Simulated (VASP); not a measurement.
Crystal: ZrNbSe3.

```
Zr Nb Se
1.0
     6.14710    0.00000    0.00000
    -3.07355    5.32355    0.00000
     0.00000    0.00000    7.50965
Zr Nb Se
1 1 3
Direct
  0.00000 0.00000 0.00000
  0.00000 0.00000 0.50000
  0.50000 0.00000 0.00000
  0.00000 0.50000 0.00000
  0.50000 0.50000 0.00000
```

The cell was generated, and may not be a known phase.

* Program: VASP 6.6.1
* Task: relaxation of cell and atoms
* Functional: PBE
* Potentials or basis: VASP PAW PBE potentials, release 64 (Zr_sv, Nb_sv, Se)
* Cutoff: 600 eV
* k mesh: 3 × 3 × 2
* Occupations: gaussian, width 0.1 eV
* Spin: collinear spin
* Starting moments: [0.45, 2.66, -0.06, -0.06, -0.06] μB

At the start: pressure -5.9 GPa; volume 49.15 Å³/atom.

Question: Where does the relaxation end?

Answer: Over 9 steps the energy falls by 450.5 meV/atom and the volume is 31.85 Å³/atom (-35.2 %); space group P6/mmm (No. 191, to 0.1 Å) before and after; moment 4.24 μB per cell.

Step by step:
```
step  energy change (eV)  largest force (eV/Å)  pressure (GPa)  volume (Å³)
   1              0.0000                0.0000           -5.94       245.75
   2             -1.2787                0.0000            0.54       186.34
   3             -1.3013                0.0000           -0.56       191.59
   4             -1.6486                0.0000           -0.36       180.49
   5             -2.1535                0.0000            2.41       146.55
   6             -2.2244                0.0000            1.39       156.50
   7             -2.2248                0.0000            1.55       155.29
   8             -2.2162                0.0000           -1.47       163.98
   9             -2.2525                0.0000            0.05       159.27
```

Final structure:
```cif
data_structure
_symmetry_space_group_name_H-M 'P 1'
_symmetry_Int_Tables_number 1
_cell_length_a 5.7051
_cell_length_b 5.7051
_cell_length_c 5.6502
_cell_angle_alpha 90.000
_cell_angle_beta 90.000
_cell_angle_gamma 120.000
_cell_volume 159.27
loop_
_atom_site_label
_atom_site_type_symbol
_atom_site_fract_x
_atom_site_fract_y
_atom_site_fract_z
_atom_site_occupancy
Zr1 Zr 0.00000 0.00000 0.00000 1
Nb1 Nb 0.00000 0.00000 0.50000 1
Se1 Se 0.50000 0.00000 0.00000 1
Se2 Se 0.00000 0.50000 0.00000 1
Se3 Se 0.50000 0.50000 0.00000 1
```

Caveat: the k points lie up to 0.56 Å⁻¹ apart in the final cell; the volume moved by over 15 % at a fixed basis, so the end points are rough.

Timing: the PBE cell relaxation behind this (5 atoms in its input) needed 19 min (wall time) on one MPI rank of Intel Xeon 6975P-C (Granite Rapids). Command: `mpirun -np 1 vasp_std > vasp.out`. The host was shared with other jobs, which can slow a run.
